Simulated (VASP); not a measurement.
# AlCo (P1) in VASP: relaxation of the atoms with PBE

Aim: the relaxation of the atoms of AlCo with PBE.

All numbers are computed with VASP 6.6.1; they aren't measurements. Logs are shortened: lines on timing, memory, paths and dates and some standing lists are left out, and cuts for length are marked.

**1. The cell of the first run**

The typed cell holds 2 atoms: a = 2.906 Å, b = 2.936 Å, c = 2.639 Å, α = 87.15°, β = 87.61°, γ = 86.72°.

**2. Relaxation of the atoms, PBE**

Contents of INCAR:

```
SYSTEM = AlCo
  PREC = Accurate
  ENCUT = 520
  EDIFF = 1E-6
  ISMEAR = 0
  SIGMA = 0.15
  LREAL = .FALSE.
  LASPH = .TRUE.
  NELM = 60
  ALGO = Fast
  ISIF = 2
  LWAVE = .FALSE.
  LCHARG = .FALSE.
  GGA = PE
  IBRION = 2
  NSW = 100
  EDIFFG = -0.01
```

Contents of KPOINTS:

```
Automatic mesh
0
G
  12 12 12
  0 0 0
```

Contents of POSCAR:

```
AlCo
1.0
    2.9038977974      0.0828841438      0.0566579329
    0.0828841438      2.9337596159      0.0683609667
    0.0566579329      0.0683609667      2.6378098121
Al Co
1 1
Direct
   -0.0661374879     -0.0130417050      0.0063988235
    0.5661374879      0.5130417050      0.4936011765
```

Potentials or basis: VASP PAW PBE potentials, release 64 (Al, Co).

Command:

```sh
cat potpaw_PBE.64/Al/POTCAR potpaw_PBE.64/Co/POTCAR > POTCAR
mpirun -np 1 vasp_std > vasp.out
```

OUTCAR:

```text
SYSTEM = AlCo
   PREC = Accurate
   ENCUT = 520
   EDIFF = 1E-6
   ISMEAR = 0
   LREAL = .FALSE.
   LASPH = .TRUE.
   NELM = 60
   ISIF = 2
   GGA = PE
   IBRION = 2
   NSW = 100
   EDIFFG = -0.01

 ion  position               nearest neighbor table
   1  0.934  0.987  0.006-   2 2.15   2 2.25   2 2.25   2 2.32   2 2.59   2 2.61   2 2.74   2 2.85

   2  0.566  0.513  0.494-   1 2.15   1 2.25   1 2.25   1 2.32   1 2.59   1 2.61   1 2.74   1 2.85

  LATTYP: Found a triclinic cell.
 ALAT       =     4.0442008194
 B/A-ratio  =     0.6526143988
 C/A-ratio  =     0.9917173012
 COS(alpha) =     0.0062279904
 COS(beta)  =     0.5053419051
 COS(gamma) =     0.6887375450

  Lattice vectors:

 A1 = (  -0.1395420767,  -3.0021205826,  -2.7061707788)
 A2 = (  -0.0566579329,  -0.0683609667,  -2.6378098121)
 A3 = (   2.8210136536,  -2.8508754721,  -0.0117030338)

Analysis of symmetry for initial positions (statically):
=====================================================================
 Subroutine PRICEL returns:
 Original cell was already a primitive cell.

 Routine SETGRP: Setting up the symmetry group for a
 triclinic supercell.

 Subroutine GETGRP returns: Found  1 space group operations
 (whereof  1 operations were pure point group operations)
 out of a pool of  2 trial point group operations.

The static configuration has the point symmetry C_1 .

Analysis of symmetry for dynamics (positions and initial velocities):
=====================================================================
 Subroutine PRICEL returns:
 Original cell was already a primitive cell.

 Routine SETGRP: Setting up the symmetry group for a
 triclinic supercell.

 Subroutine GETGRP returns: Found  1 space group operations
 (whereof  1 operations were pure point group operations)
 out of a pool of  2 trial point group operations.

The dynamic configuration has the point symmetry C_1 .

 Subroutine INISYM returns: Found  1 space group operations
 (whereof  1 operations are pure point group operations),
 and found     1 'primitive' translations

----------------------------------------------------------------------------------------

                                     Primitive cell

  volume of cell :      22.4319
[... 104 lines left out ...]
   ISMEAR =     0;   SIGMA  =   0.15  broadening in eV -4-tet -1-fermi 0-gaus
   EFERMI_NEDOS =   21; number of points for ismear=-14 and -15
   IALGO  =     68    algorithm
   IMIX   =      4    mixing-type and parameters
     AMIX     =   0.40;   BMIX     =  1.00
     AMIX_MAG =   1.60;   BMIX_MAG =  1.00
  volume/ion in A,a.u.               =      11.22        75.69
  Fermi-wavevector in a.u.,A,eV,Ry     =   1.328964  2.511377 24.029848  1.766144
  Thomas-Fermi vector in A             =   2.458162
   LORBIT       =      0    0 simple, 1 ext, 2 COOP (PROOUT), +10 PAW based schemes
   GGA     = PE    functional components
   LHFCALC =     F    Hartree Fock is set to
   AEXX    =    0.0000 exact exchange contribution
   IVDW    =     0    specifies the selected vdW correction
   LEPSILON=     F    determine dielectric tensor
   LRPA    =     F    only Hartree local field effects (RPA)
 conjugate gradient relaxation of ions
 non-spin polarized calculation
 RMM-DIIS sequential band-by-band and
 Gauss-broadening in eV      SIGMA  =   0.15
  energy-cutoff  :      520.00
  volume of cell :       22.43
 maximum number of plane-waves:       619
 NGX is ok and might be reduce to    24
   NGX = 11   NGY = 11   NGZ =  9

--------------------------------------- Ionic step        1  -------------------------------------------

 number of electron      12.0000001 magnetization

 Free energy of the ion-electron system (eV)
  ---------------------------------------------------
  ext. energy  EPLUGINS =         0.00000000
  ---------------------------------------------------
  free energy    TOTEN  =       -11.20236545 eV

  energy without entropy =      -11.19102571  energy(sigma->0) =      -11.19669558

------------------------ aborting loop because EDIFF is reached ----------------------------------------

  FORCE on cell =-STRESS in cart. coord.  units (eV):
  Direction    XX          YY          ZZ          XY          YZ          ZX
  --------------------------------------------------------------------------------------
  -------------------------------------------------------------------------------------
  Total        0.8858772      2.9982795      5.3098300     -0.1768097     -1.3083987     -0.9660593
  in kB       63.2728675    214.1490428    379.2491609    -12.6284539    -93.4510380    -68.9997959
  external PRESSURE =     218.8903570 kB  Pullay stress =       0.0000000 kB
[... 275 lines left out ...]
--------------------------------------- Ionic step        9  -------------------------------------------

 number of electron      11.9999999 magnetization

 Free energy of the ion-electron system (eV)
  ---------------------------------------------------
  ext. energy  EPLUGINS =         0.00000000
  ---------------------------------------------------
  free energy    TOTEN  =       -11.80161485 eV

  energy without entropy =      -11.78778919  energy(sigma->0) =      -11.79470202

 E-fermi :  10.8847     XC(G=0): -12.4146

 val. band max:       10.8828640808   @ k =  -0.4167  -0.4167   0.0833
 cond. band min:      10.8847966989   @ k =   0.2500   0.3333   0.5000
 fundamental gap:      0.0019326180
 Fermi energy:        10.8846585406

 k-point     1 :       0.0000    0.0000    0.0000
  band No.  band energies     occupation
      1      -0.2951      2.00000
      2       7.8192      2.00000
      3       7.9910      2.00000
      4       9.8330      2.00000
      5      10.2291      2.00000
      6      10.3860      2.00000
      7      15.7038      0.00000
      8      16.1870      0.00000
      9      19.5185      0.00000
     10      19.8723      0.00000
[... 287 lines left out ...]
 k-point    24 :       0.3333    0.1667    0.0000
  band No.  band energies     occupation
      1       2.0225      2.00000
      2       6.7970      2.00000
      3       8.3169      2.00000
      4       8.8432      2.00000
      5       9.8946      2.00000
      6      10.2223      2.00000
      7      11.5460      0.00000
      8      15.8297      0.00000
      9      19.1903      0.00000
     10      22.3747      0.00000

 [... further k-points ...]

------------------------ aborting loop because EDIFF is reached ----------------------------------------

  FORCE on cell =-STRESS in cart. coord.  units (eV):
  Direction    XX          YY          ZZ          XY          YZ          ZX
  --------------------------------------------------------------------------------------
  -------------------------------------------------------------------------------------
  Total        0.1513265      0.1637241      3.4763151     -1.1719717     -0.8518208     -0.6407214
  in kB       10.8083403     11.6938240    248.2922434    -83.7068774    -60.8404292    -45.7628683
  external PRESSURE =      90.2648026 kB  Pullay stress =       0.0000000 kB
[... 17 lines left out ...]
  FREE ENERGIE OF THE ION-ELECTRON SYSTEM (eV)
  ---------------------------------------------------
  free  energy   TOTEN  =       -11.8016148533 eV

  energy  without entropy=      -11.7877891944  energy(sigma->0) =      -11.79470202

 reached required accuracy - stopping structural energy minimisation
```

It took 3.6 min on 1 thread of Intel Xeon 6975P-C (Granite Rapids), shared host; peak memory 0.36 GiB.

Results:

* Free energy: -11.8016 eV
* Energy gained by relaxing: 299.6 meV/atom
* Ionic steps: 9
* Pressure after relaxing: 9.0 GPa
* Band gap on the k mesh: zero (bands 6 and 7 overlap by 2.06 eV)

Forces in eV/Å, atoms in the order of the input:
```
Al   0.002  0.000  0.002
Co  -0.002  0.000 -0.002
```

Stress tensor (GPa, compression positive):
```
 1.08 -8.37 -4.58
-8.37  1.17 -6.08
-4.58 -6.08 24.83
```

The path:
| step | energy change (eV) | largest force (eV/Å) | pressure (GPa) |
| --- | --- | --- | --- |
| 1 | 0.0000 | 3.1673 | 21.89 |
| 2 | -0.5584 | 0.7069 | 9.91 |
| 3 | -0.5751 | 0.5517 | 9.65 |
| 4 | -0.5957 | 0.2064 | 9.26 |
| 5 | -0.5987 | 0.0987 | 8.99 |
| 6 | -0.5992 | 0.0145 | 9.18 |
| 7 | -0.5992 | 0.0105 | 9.07 |
| 8 | -0.5992 | 0.0105 | 9.15 |
| 9 | -0.5992 | 0.0024 | 9.03 |

Final structure:
```xyz
2
Lattice="2.9039 0.0829 0.0567 0.0829 2.9338 0.0684 0.0567 0.0684 2.6378" Properties=species:S:1:pos:R:3 pbc="T T T"
Al    3.0433    3.0849    2.7627
Co    1.5219    1.5426    1.3816
```

Levels at points of the mesh, in eV from the Fermi level:
| k point | band 4 | band 5 | band 6 | band 7 | band 8 | band 9 |
| --- | --- | --- | --- | --- | --- | --- |
| (0.00, 0.00, 0.00) | -1.05 | -0.66 | -0.50 | 4.82 | 5.30 | 8.63 |
| (0.50, 0.00, 0.00) | -1.97 | -1.16 | -0.51 | 0.06 | 8.00 | 9.82 |
| (0.00, 0.50, 0.00) | -1.90 | -1.15 | -0.49 | -0.02 | 8.09 | 10.06 |
| (0.50, 0.50, 0.00) | -2.68 | -1.08 | -1.01 | -0.35 | 1.90 | 3.26 |
| (0.00, 0.00, 0.50) | -1.95 | -1.74 | -0.83 | 0.98 | 8.38 | 10.02 |
| (0.50, 0.00, 0.50) | -1.84 | -1.69 | -1.60 | -0.05 | 3.07 | 4.24 |
| (0.00, 0.50, 0.50) | -1.84 | -1.65 | -1.55 | -0.09 | 2.97 | 4.18 |
| (0.50, 0.50, 0.50) | -0.28 | 0.12 | 1.62 | 2.83 | 3.08 | 4.62 |

Caveat: the run has no spin polarisation. Spin polarisation is off, so any magnetic state and its effect on volume and gap are missing.
